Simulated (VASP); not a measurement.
# Sc6Cu5Si6 (a cell with a defect) in VASP: further runs

The runs below take Sc6Cu5Si6 (a cell with a defect) through single point, with PBE+D3(BJ).

Everything below comes from runs of VASP 6.6.1. Logs are shortened: lines on timing, memory, paths and dates and some standing lists are left out, and cuts for length are marked.

### 1 The cell of the first run

The cell holds a defect, 17 atoms: a = 6.511 Å, b = 6.511 Å, c = 8.043 Å, α = 90.00°, β = 90.00°, γ = 120.00°.

### 2 Single point, PBE+D3(BJ)

Input file INCAR:

```
PREC = Accurate
ENCUT = 520
EDIFF = 1E-6
ISMEAR = -1
SIGMA = 0.05
LREAL = F
LASPH = T
NELM = 120
ALGO = Normal
ISIF = 2
LWAVE = F
LCHARG = F
GGA = PE
IVDW = 12
NBANDS = 86
NELECT = 146.0
GGA_COMPAT = F
```

Input file KPOINTS:

```
Automatic mesh
0
Gamma
  2 2 1
```

Input file POSCAR:

```
Sc6Cu5Si6
1.0
    6.5107460000      0.0000000000      0.0000000000
   -3.2553730000      5.6384710000      0.0000000000
    0.0000000000      0.0000000000      8.0429860000
Sc Si Cu
6 6 5
Direct
    0.4737248043      0.4749691893      0.2403833601
    0.5774496774      0.0436288490      0.2328612781
    0.0048340866      0.5909226100      0.2172949201
    0.3920774715      0.4125231823      0.7520589990
    0.5053446291     -0.0154297149      0.7945307874
    0.0257129591      0.5488189972      0.7206154530
    0.6796076572      0.3763786317     -0.0413776674
    0.3202895745      0.6566141779      0.0086908021
   -0.0398964121     -0.0341759317      0.2655730098
    0.6845480921      0.3462640847      0.5044022208
    0.3808798120      0.7281229255      0.4963703779
    0.0094704653     -0.0119003893      0.7395387733
    0.0142238644      0.2364116087      0.0682582315
    0.7786810215      0.7528459400     -0.0343902128
   -0.0124213249      0.2622519474      0.5039670590
    0.2335272490     -0.0327039015      0.4917949627
    0.7434606793      0.7148746531      0.5121232338
```

Potentials or basis: VASP PAW PBE potentials, release 64 (Sc_sv, Si, Cu).

On the command line:

```bash
$ cat potpaw_PBE.64/Sc_sv/POTCAR potpaw_PBE.64/Si/POTCAR potpaw_PBE.64/Cu/POTCAR > POTCAR
$ mpirun -np 1 vasp_std > vasp.out
```

OUTCAR:

```text
PREC = Accurate
   ENCUT = 520
   EDIFF = 1E-6
   ISMEAR = -1
   LREAL = F
   LASPH = T
   NELM = 120
   ISIF = 2
   GGA = PE
   IVDW = 12
   NELECT = 146.0
 IVDW          = 12

 ion  position               nearest neighbor table
   1  0.474  0.475  0.240-   8 2.66  17 2.75   7 2.86  10 2.87  11 2.88  14 2.92  13 2.94   3 3.15
                             9 3.19   2 3.20   2 3.42
   2  0.577  0.044  0.233-  11 2.78  10 2.79   9 2.79  13 2.80   8 2.86  16 2.91   7 2.93   1 3.20
                             3 3.25   3 3.41   1 3.42
   3  0.005  0.591  0.217-   8 2.52   9 2.63  13 2.63   7 2.79  10 2.98  14 2.99  16 3.07  11 3.11
                            15 3.11   1 3.15   2 3.25   2 3.41
   4  0.392  0.413  0.752-   7 2.60  12 2.64   8 2.78  17 2.89  10 2.93  11 2.93  14 2.94   6 2.94
                            15 3.05   5 3.24
   5  0.505  0.985  0.795-   8 2.53   7 2.58  11 2.80  16 2.98   6 3.05  10 3.10   4 3.24  12 3.27

   6  0.026  0.549  0.721-  15 2.47  10 2.60  11 2.70   7 2.73   8 2.86  12 2.92   4 2.94  16 2.99
                             5 3.05  17 3.06
   7  0.680  0.376  0.959-  14 2.20   5 2.58   4 2.60   6 2.73   3 2.79   1 2.86  13 2.89   2 2.93
[... 5 lines left out ...]
  10  0.685  0.346  0.504-  17 2.23  15 2.30   6 2.60  16 2.73   2 2.79   1 2.87   4 2.93   3 2.98
                             5 3.10
  11  0.381  0.728  0.496-  16 2.20  17 2.41   6 2.70   2 2.78   5 2.80  15 2.83   1 2.88   4 2.93
                             3 3.11
  12  0.009  0.988  0.740-  14 2.37  16 2.51  17 2.54   4 2.64  15 2.66   6 2.92   5 3.27
  13  0.014  0.236  0.068-   9 2.26   8 2.50   3 2.63   2 2.80   7 2.89   1 2.94
  14  0.779  0.753  0.966-   7 2.20  12 2.37   9 2.74   8 2.75   1 2.92   4 2.94   3 2.99
  15  0.988  0.262  0.504-  10 2.30   6 2.47  12 2.66   9 2.66  11 2.83   4 3.05   3 3.11
  16  0.234  0.967  0.492-  11 2.20  12 2.51   9 2.54  10 2.73  17 2.77   2 2.91   5 2.98   6 2.99
                             3 3.07
  17  0.743  0.715  0.512-  10 2.23  11 2.41   9 2.51  12 2.54   1 2.75  16 2.77   4 2.89   6 3.06

  LATTYP: Found a hexagonal cell.
 ALAT       =     6.5107460000
 C/A-ratio  =     1.2353401592

  Lattice vectors:

 A1 = (   6.5107460000,   0.0000000000,   0.0000000000)
 A2 = (  -3.2553730000,   5.6384710000,   0.0000000000)
 A3 = (   0.0000000000,   0.0000000000,   8.0429860000)

Analysis of symmetry for initial positions (statically):
=====================================================================
 Subroutine PRICEL returns:
 Original cell was already a primitive cell.

 Routine SETGRP: Setting up the symmetry group for a
 hexagonal supercell.

 Subroutine GETGRP returns: Found  1 space group operations
 (whereof  1 operations were pure point group operations)
 out of a pool of 24 trial point group operations.

The static configuration has the point symmetry C_1 .

Analysis of symmetry for dynamics (positions and initial velocities):
[... 130 lines left out ...]
   PSTRESS=    0.0 pullay stress
   NELECT =     146.0000    total number of electrons
   NUPDOWN=      -1.0000    fix difference up-down
   EMIN   =  10.00;   EMAX   =-10.00  energy-range for DOS
   EFERMI =   0.00;   METHOD = LEGACY
   ISMEAR =    -1;   SIGMA  =   0.05  broadening in eV -4-tet -1-fermi 0-gaus
   EFERMI_NEDOS =   21; number of points for ismear=-14 and -15
   IALGO  =     38    algorithm
   IMIX   =      4    mixing-type and parameters
     AMIX     =   0.40;   BMIX     =  1.00
     AMIX_MAG =   1.60;   BMIX_MAG =  1.00
  volume/ion in A,a.u.               =      17.37       117.21
  Fermi-wavevector in a.u.,A,eV,Ry     =   1.294561  2.446366 22.801856  1.675889
  Thomas-Fermi vector in A             =   2.426136
   LORBIT       =      0    0 simple, 1 ext, 2 COOP (PROOUT), +10 PAW based schemes
   GGA     = PE    functional components
   LHFCALC =     F    Hartree Fock is set to
   AEXX    =    0.0000 exact exchange contribution
   IVDW    =    12    specifies the selected vdW correction
   LEPSILON=     F    determine dielectric tensor
   LRPA    =     F    only Hartree local field effects (RPA)
 non-spin polarized calculation
  energy-cutoff  :      520.00
  volume of cell :      295.26
 maximum number of plane-waves:      7972
   NGX = 25   NGY = 25   NGZ = 29

 number of electron     145.9999991 magnetization

 Free energy of the ion-electron system (eV)
  ---------------------------------------------------
  ext. energy  EPLUGINS =         0.00000000
  ---------------------------------------------------
  free energy    TOTEN  =       -88.48801248 eV

  energy without entropy =      -88.42013009  energy(sigma->0) =      -88.45407129

 E-fermi :   6.1941     XC(G=0): -10.7979

 val. band max:        6.1737634235   @ k =   0.5000  -0.0000   0.0000
 cond. band min:       6.2181343358   @ k =   0.0000   0.0000   0.0000
 fundamental gap:      0.0443709122
 Fermi energy:         6.1940738852

 k-point     1 :       0.0000    0.0000    0.0000
  band No.  band energies     occupation
      1     -43.3418      2.00000
      2     -43.2510      2.00000
      3     -43.2441      2.00000
      4     -43.2093      2.00000
      5     -43.1602      2.00000
      6     -43.0218      2.00000
[... 341 lines left out ...]
     84       8.0731      0.00000
     85       8.1531      0.00000
 [bands above 85 left out]

------------------------ aborting loop because EDIFF is reached ----------------------------------------

 Edisp (eV)   -7.36042

 E8    (eV) :    -3.2816

  FORCE on cell =-STRESS in cart. coord.  units (eV):
  Direction    XX          YY          ZZ          XY          YZ          ZX
  --------------------------------------------------------------------------------------
  -------------------------------------------------------------------------------------
  Total       2.91226     4.53461    -0.06276    -3.82726     1.70871    -1.70579
  in kB      15.80272    24.60602    -0.34054   -20.76773     9.27190    -9.25607
  external pressure =       13.36 kB  Pullay stress =        0.00 kB

 VOLUME and BASIS-vectors are now :
 -----------------------------------------------------------------------------
  energy-cutoff  :      520.00
  volume of cell :      295.26
      direct lattice vectors                 reciprocal lattice vectors
     6.510746000  0.000000000  0.000000000     0.153592230  0.088676522  0.000000000
    -3.255373000  5.638471000  0.000000000     0.000000000  0.177353045  0.000000000
     0.000000000  0.000000000  8.042986000     0.000000000  0.000000000  0.124331933

 POSITION                                       TOTAL-FORCE (eV/Angst)
 -----------------------------------------------------------------------------------
      1.53810      2.67810      1.93340        -0.184379     -0.341807      0.501358
      3.61760      0.24600      1.87290        -0.325717     -0.653024     -0.038931
     -1.89220      3.33190      1.74770        -0.062709     -0.570594      1.747509
      1.20980      2.32600      6.04880         0.896672      1.288344     -0.888068
      0.08503      5.55147      6.39040         0.687785      0.685355     -1.518820
     -1.61920      3.09450      5.79590        -1.394547      0.751848      1.536236
[... 9 lines left out ...]
     -1.62847      5.45407      3.95550        -1.002478      1.421474      0.048850
      2.51330      4.03080      4.11900        -0.211172      1.590059      0.012825
 -----------------------------------------------------------------------------------
    total drift:                                0.000648      0.000181     -0.000132

  FREE ENERGIE OF THE ION-ELECTRON SYSTEM (eV)
  ---------------------------------------------------
  free  energy   TOTEN  =       -95.8484372121 eV

  energy  without entropy=      -95.7805548190  energy(sigma->0) =      -95.81449602
```

stdout:

```text
POSCAR found type information on POSCAR ScSiCu
 POSCAR found :  3 types and      17 ions
 scaLAPACK will be used
 -----------------------------------------------------------------------------
|                                                                             |
|                                                                             |
|     You have a (more or less) 'large supercell' and for larger cells it     |
|     might be more efficient to use real-space projection operators.         |
|     Therefore, try LREAL= Auto in the INCAR file.                           |
|     Mind: For very accurate calculation, you might also keep the            |
|     reciprocal projection scheme (i.e. LREAL=.FALSE.).                      |
|                                                                             |
 -----------------------------------------------------------------------------

 LDA part: xc-table for (Slater+PW92), standard interpolation
 POSCAR, INCAR and KPOINTS ok, starting setup
 FFT: planning ... GRIDC
 FFT: planning ... GRID_SOFT
 FFT: planning ... GRID
 WAVECAR not read
 entering main loop
 the old and the new charge density differ
 old charge density:   145.00000 new  146.00000
    0.367E+01
```

Run time: 6.2 min. Hardware: 1 thread of Intel Xeon 8259CL, shared host; peak memory 0.39 GiB.

What came out:

```
Free energy                : -95.8484 eV
Largest force              : 2.715 eV/Å
Dispersion energy per atom : -0.433 eV
```

Forces in eV/Å, atoms in the order of the input:
```
Sc  -0.184 -0.342  0.501
Sc  -0.326 -0.653 -0.039
Sc  -0.063 -0.571  1.748
Sc   0.897  1.288 -0.888
Sc   0.688  0.685 -1.519
Sc  -1.395  0.752  1.536
Si   0.952 -1.105  2.290
Si   0.991 -0.487 -0.787
Si   0.144  0.319  0.242
Si  -1.067 -1.452 -0.993
Si   0.662 -1.747 -0.157
Si  -0.400 -0.166 -0.221
Cu  -0.138  0.239 -1.702
Cu  -0.754  1.295  0.663
Cu   1.207 -1.068 -0.735
Cu  -1.002  1.421  0.049
Cu  -0.211  1.590  0.013
```

Levels at points of the mesh, in eV from the Fermi level:
```
           k point  band 70  band 71  band 72  band 73  band 74  band 75  band 76  band 77
(0.00, 0.00, 0.00)    -1.01    -0.63     0.02     0.18     0.37     0.53     0.62     0.68
(0.50, 0.00, 0.00)    -0.90    -0.66    -0.56    -0.32    -0.02     0.15     0.56     0.79
(0.00, 0.50, 0.00)    -0.88    -0.81    -0.70    -0.24     0.09     0.26     0.82     0.88
(0.50, 0.50, 0.00)    -0.84    -0.71    -0.53    -0.24    -0.07     0.24     0.73     0.80
```

Caveat: the k points lie up to 0.78 Å⁻¹ apart; the cell carries a net charge on a neutralising background, which shifts energy and pressure; the cell is charged against a uniform background, so pressure and absolute levels hang on convention.

### 3 Single point, PBE+D3(BJ)

Input file INCAR:

```
PREC     = Accurate       # precision mode
ENCUT    = 520            # plane-wave cutoff, eV
EDIFF    = 1E-6           # SCF threshold, eV
ISMEAR   = -1             # smearing method
SIGMA    = 0.05           # smearing width, eV
LREAL    = False          # projectors in reciprocal space
LASPH    = True           # aspherical terms in the spheres
NELM     = 120            # most SCF steps
ALGO     = Normal         # electronic algorithm
ISIF     = 2              # what is computed and relaxed
LWAVE    = False          # write WAVECAR
LCHARG   = True           # write CHGCAR
GGA      = PE             # functional
IVDW     = 12             # dispersion correction
LELF     = True           # ELF
LVHAR    = True         
NBANDS   = 86             # bands
NELECT   = 146.0        
GGA_COMPAT= False
```

Input file KPOINTS:

```
regular mesh
0
Gamma
  2 2 1
```

Input file POSCAR:

```
Sc6Cu5Si6
1.0
    6.5107460000      0.0000000000      0.0000000000
   -3.2553730000      5.6384710000      0.0000000000
    0.0000000000      0.0000000000      8.0429860000
Sc Si Cu
6 6 5
Direct
    0.4428029308      0.5063252077      0.3208634206
    0.5794878600      0.0375988455      0.3160890744
   -0.0199199666      0.5948953183      0.2638074964
    0.5173400542      0.4855571661      0.7974401547
    0.5569696286      0.0603887118      0.7504178175
    0.0114842847      0.5660399779      0.8212745863
    0.6524151992      0.2818139882      0.0377720414
    0.4050799886      0.7184039787      0.0281984825
    0.0371700689      0.0579057691      0.3094497491
    0.7855701215      0.4587945917      0.5530284399
    0.2752090523      0.6709265686      0.5257873133
    0.0039031153      0.0465729096      0.8034453871
    0.0061102166      0.3070867971      0.1155416657
    0.7894133361      0.9022836155      0.0375109443
    0.0266069727      0.2636353011      0.5530906059
    0.2763075333      0.1256901029      0.6082442516
    0.7325081302      0.7685062138      0.5314568495
```

Potentials or basis: VASP PAW PBE potentials, release 64 (Sc_sv, Si, Cu).

On the command line:

```bash
$ cat potpaw_PBE.64/Sc_sv/POTCAR potpaw_PBE.64/Si/POTCAR potpaw_PBE.64/Cu/POTCAR > POTCAR
$ mpirun -np 1 vasp_std > vasp.out
```

Wall time 6.6 min (1 thread of Intel Xeon 8259CL, shared host); peak memory 0.38 GiB.

Results (log left out):

* Free energy: -93.8067 eV
* Largest force: 2.994 eV/Å
* Dispersion energy per atom: -0.433 eV

Forces in eV/Å, atoms in the order of the input:
```
Sc   1.043 -1.450 -1.894
Sc  -0.943  0.117  0.169
Sc  -0.219  1.949  0.039
Sc  -1.565  1.222  0.574
Sc   2.235 -1.804  0.845
Sc   1.389  0.891  1.025
Si  -0.770  0.447  0.605
Si  -2.157 -0.765  0.708
Si   0.314 -0.567  0.168
Si  -0.916 -2.089 -0.895
Si   0.006  1.569  1.784
Si  -0.405 -0.175  0.113
Cu   1.928 -0.245 -1.817
Cu   1.164 -0.705  0.531
Cu  -1.816  0.253 -0.251
Cu   0.757 -1.085 -2.148
Cu  -0.043  2.437  0.444
```

Levels at points of the mesh, in eV from the Fermi level:
```tsv
k point	band 71	band 72	band 73	band 74	band 75	band 76
(0.00, 0.00, 0.00)	-0.51	-0.07	0.09	0.26	0.54	0.65
(0.50, 0.00, 0.00)	-0.63	-0.44	-0.30	0.02	0.28	0.58
(0.00, 0.50, 0.00)	-0.74	-0.65	-0.27	0.17	0.34	0.59
(0.50, 0.50, 0.00)	-0.59	-0.43	-0.08	-0.06	0.45	0.69
```

Caveat: the k points lie up to 0.78 Å⁻¹ apart; the cell carries a net charge on a neutralising background, which shifts energy and pressure; the cell is charged against a uniform background, so pressure and absolute levels hang on convention; the atoms stand as in a frame of molecular dynamics.
